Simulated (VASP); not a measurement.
# Co (P6_3/mmc) in VASP: single point with PBEsol

Aim: the single point of Co with PBEsol.

Everything below comes from runs of VASP 6.6.1. Logs are shortened: lines on timing, memory, paths and dates and some standing lists are left out, and cuts for length are marked.

### Step 1. The cell of the first run

The structure is hexagonal, space group P6_3/mmc (No. 194). Conventional cell: a = 2.456 Å, b = 2.456 Å, c = 3.967 Å, α = 90.00°, β = 90.00°, γ = 120.00°. Within 3.2 Å of Co (site symmetry -6m2) lie 12 Co at 2.44 to 2.46 Å.

### Step 2. Single point, PBEsol, collinear spin, ferromagnetic start

Input file INCAR:

```
PREC = Accurate
ENCUT = 600
EDIFF = 1E-6
ISMEAR = 0
SIGMA = 0.1
LREAL = F
LASPH = T
NELM = 200
ALGO = Normal
ISIF = 2
LWAVE = F
LCHARG = F
ISPIN = 2
MAGMOM = 1.73 1.73
LORBIT = 11
LMAXMIX = 4
GGA = PS
NBANDS = 20
GGA_COMPAT = F
```

Input file KPOINTS:

```
regular mesh
0
Gamma
  21 21 10
```

Input file POSCAR:

```
Co
1.0
    2.4557515207      0.0000000000      0.0000000000
   -1.2278757604      2.1267432023      0.0000000000
    0.0000000000      0.0000000000      3.9674274044
Co
2
Direct
    0.3333333333      0.6666666667      0.2500000000
    0.6666666667      0.3333333333      0.7500000000
```

Potentials or basis: VASP PAW PBE potentials, release 64 (Co).

Launch:

```sh
$ cat potpaw_PBE.64/Co/POTCAR > POTCAR
$ mpirun -np 1 vasp_std > vasp.out
```

OUTCAR:

```text
PREC = Accurate
   ENCUT = 600
   EDIFF = 1E-6
   ISMEAR = 0
   LREAL = F
   LASPH = T
   NELM = 200
   ISIF = 2
   ISPIN = 2
   LORBIT = 11
   GGA = PS

 ion  position               nearest neighbor table
   1  0.333  0.667  0.250-   2 2.44   2 2.44   2 2.44   2 2.44   2 2.44   2 2.44
   2  0.667  0.333  0.750-   1 2.44   1 2.44   1 2.44   1 2.44   1 2.44   1 2.44

  LATTYP: Found a hexagonal cell.
 ALAT       =     2.4557515207
 C/A-ratio  =     1.6155654882

  Lattice vectors:

 A1 = (   2.4557515207,   0.0000000000,   0.0000000000)
 A2 = (  -1.2278757604,   2.1267432023,   0.0000000000)
 A3 = (   0.0000000000,   0.0000000000,   3.9674274044)

Analysis of symmetry for initial positions (statically):
=====================================================================
 Subroutine PRICEL returns:
 Original cell was already a primitive cell.

 Routine SETGRP: Setting up the symmetry group for a
 hexagonal supercell.

 Subroutine GETGRP returns: Found 24 space group operations
 (whereof 12 operations were pure point group operations)
 out of a pool of 24 trial point group operations.

The static configuration has the point symmetry D_3d.
 The point group associated with its full space group is D_6h.

Analysis of symmetry for dynamics (positions and initial velocities):
=====================================================================
 Subroutine PRICEL returns:
 Original cell was already a primitive cell.

 Routine SETGRP: Setting up the symmetry group for a
 hexagonal supercell.

 Subroutine GETGRP returns: Found 24 space group operations
 (whereof 12 operations were pure point group operations)
 out of a pool of 24 trial point group operations.

The dynamic configuration has the point symmetry D_3d.
 The point group associated with its full space group is D_6h.

Analysis of structural, dynamic, and magnetic symmetry:
=====================================================================
 Subroutine PRICEL returns:
 Original cell was already a primitive cell.

 Routine SETGRP: Setting up the symmetry group for a
 hexagonal supercell.

 Subroutine GETGRP returns: Found 24 space group operations
 (whereof 12 operations were pure point group operations)
 out of a pool of 24 trial point group operations.

The overall configuration has the point symmetry D_3d.
 The point group associated with its full space group is D_6h.

 Subroutine INISYM returns: Found 24 space group operations
 (whereof 12 operations are pure point group operations),
 and found     1 'primitive' translations

[... 110 lines left out ...]
   EFERMI_NEDOS =   21; number of points for ismear=-14 and -15
   IALGO  =     38    algorithm
   IMIX   =      4    mixing-type and parameters
     AMIX     =   0.40;   BMIX     =  1.00
     AMIX_MAG =   1.60;   BMIX_MAG =  1.00
  volume/ion in A,a.u.               =      10.36        69.92
  Fermi-wavevector in a.u.,A,eV,Ry     =   1.562054  2.951855 33.198409  2.440014
  Thomas-Fermi vector in A             =   2.665029
   LORBIT       =     11    0 simple, 1 ext, 2 COOP (PROOUT), +10 PAW based schemes
   GGA     = PS    functional components
   LHFCALC =     F    Hartree Fock is set to
   AEXX    =    0.0000 exact exchange contribution
   IVDW    =     0    specifies the selected vdW correction
   LEPSILON=     F    determine dielectric tensor
   LRPA    =     F    only Hartree local field effects (RPA)
 spin polarized calculation
 Gauss-broadening in eV      SIGMA  =   0.10
  energy-cutoff  :      600.00
  volume of cell :       20.72
 maximum number of plane-waves:       706
 NGX is ok and might be reduce to    20

 number of electron      18.0000001 magnetization       3.1109994

 Free energy of the ion-electron system (eV)
  ---------------------------------------------------
  ext. energy  EPLUGINS =         0.00000000
  ---------------------------------------------------
  free energy    TOTEN  =       -15.47699875 eV

  energy without entropy =      -15.46866088  energy(sigma->0) =      -15.47282981

 E-fermi :  10.7294     XC(G=0): -13.8540

 val. band max:       10.7284866879   @ k =   0.2381   0.0476   0.0000
 cond. band min:      10.7298488284   @ k =   0.2381   0.1905   0.4000
 fundamental gap:      0.0013621405
 Fermi energy:        10.7293795872

 spin component 1

 k-point     1 :       0.0000    0.0000    0.0000
  band No.  band energies     occupation
      1       1.4926      1.00000
      2       5.3762      1.00000
      3       8.0909      1.00000
      4       8.1097      1.00000
      5       8.1097      1.00000
      6       8.4507      1.00000
[... 541 lines left out ...]
     19      36.4754      0.00000
     20      37.6952      0.00000

 [... further k-points ...]

 spin component 2

 k-point     1 :       0.0000    0.0000    0.0000
  band No.  band energies     occupation
      1       1.5544      1.00000
      2       6.3018      1.00000
      3       9.6573      1.00000
      4       9.6738      1.00000
      5       9.6738      1.00000
      6      10.0677      1.00000
[... 541 lines left out ...]
     19      36.7335      0.00000
     20      38.1447      0.00000

 [... further k-points ...]
[... 5 lines left out ...]
  --------------------------------------------------------------------------------------
  -------------------------------------------------------------------------------------
  Total       -0.1213149     -0.1213149     -0.1376275      0.0000000      0.0000000      0.0000000
  in kB       -9.3802886     -9.3802886    -10.6416123      0.0000000      0.0000000      0.0000000
  external PRESSURE =      -9.8007298 kB  Pullay stress =       0.0000000 kB

 VOLUME and BASIS-vectors are now :
 -----------------------------------------------------------------------------
  energy-cutoff  :      600.00
  volume of cell :       20.72
      direct lattice vectors                 reciprocal lattice vectors
     2.455751521  0.000000000  0.000000000     0.407207322  0.235101257  0.000000000
    -1.227875760  2.126743202  0.000000000     0.000000000  0.470202514  0.000000000
     0.000000000  0.000000000  3.967427404     0.000000000  0.000000000  0.252052501

 POSITION                                       TOTAL-FORCE (eV/Angst)
 -----------------------------------------------------------------------------------
     -0.00000      1.41783      0.99186         0.000000     -0.000000      0.000000
      1.22788      0.70891      2.97557        -0.000000      0.000000      0.000000
 -----------------------------------------------------------------------------------
    total drift:                                0.000000     -0.000000     -0.000000

  FREE ENERGIE OF THE ION-ELECTRON SYSTEM (eV)
  ---------------------------------------------------
  free  energy   TOTEN  =       -15.4769987498 eV

  energy  without entropy=      -15.4686608783  energy(sigma->0) =      -15.47282981

 total charge

# of ion       s       p       d       tot
------------------------------------------
    1        0.508   0.566   7.291   8.365
    2        0.508   0.566   7.291   8.365
--------------------------------------------------
tot          1.016   1.132  14.583  16.731

 magnetization (x)

# of ion       s       p       d       tot
------------------------------------------
    1       -0.016  -0.053   1.631   1.563
    2       -0.016  -0.053   1.631   1.563
--------------------------------------------------
tot         -0.031  -0.105   3.262   3.126
```

OSZICAR:

```text
N       E                     dE             d eps       ncg     rms          rms(c)
DAV:   1     0.904428812153E+02    0.90443E+02   -0.86477E+03 24256   0.134E+03
DAV:   2    -0.128414113985E+02   -0.10328E+03   -0.93012E+02 23296   0.232E+02
DAV:   3    -0.179247192917E+02   -0.50833E+01   -0.48271E+01 26280   0.611E+01
DAV:   4    -0.180022962560E+02   -0.77577E-01   -0.77501E-01 27764   0.669E+00
DAV:   5    -0.180047474231E+02   -0.24512E-02   -0.24510E-02 26876   0.116E+00    0.165E+01
DAV:   6    -0.159142475814E+02    0.20905E+01   -0.80155E+00 26272   0.600E+01    0.713E+00
DAV:   7    -0.155192220539E+02    0.39503E+00   -0.12318E+00 27592   0.212E+01    0.394E+00
DAV:   8    -0.154946782136E+02    0.24544E-01   -0.15597E-02 31328   0.118E+00    0.186E+00
DAV:   9    -0.154776662357E+02    0.17012E-01   -0.22849E-03 39296   0.896E-01    0.573E-01
DAV:  10    -0.154770157888E+02    0.65045E-03   -0.80712E-04 31196   0.403E-01    0.807E-02
DAV:  11    -0.154770099740E+02    0.58148E-05   -0.37997E-05 29668   0.563E-02    0.321E-02
DAV:  12    -0.154770013411E+02    0.86329E-05   -0.32115E-06 26928   0.154E-02    0.191E-02
DAV:  13    -0.154769991431E+02    0.21980E-05   -0.22299E-06 21364   0.197E-02    0.105E-02
DAV:  14    -0.154769987498E+02    0.39331E-06   -0.46239E-07 14636   0.726E-03
   1 F= -.15476999E+02 E0= -.15472830E+02  d E =-.833787E-02  mag=     3.1112
```

Run time: 3.2 min. Hardware: 1 thread of Oxide Virtual Turin-like, shared host; peak memory 0.27 GiB.

What came out:

| Quantity | Value |
| --- | --- |
| Free energy | -15.4770 eV |
| Pressure | -1.0 GPa |
| Net moment | 3.11 μB per cell |
| Site moments | Co +1.56 μB |
| Valence electrons inside the program's atomic spheres | Co 8.37 |

Caveat: the PAW data sets were made with another functional, which shifts forces and pressure a little.
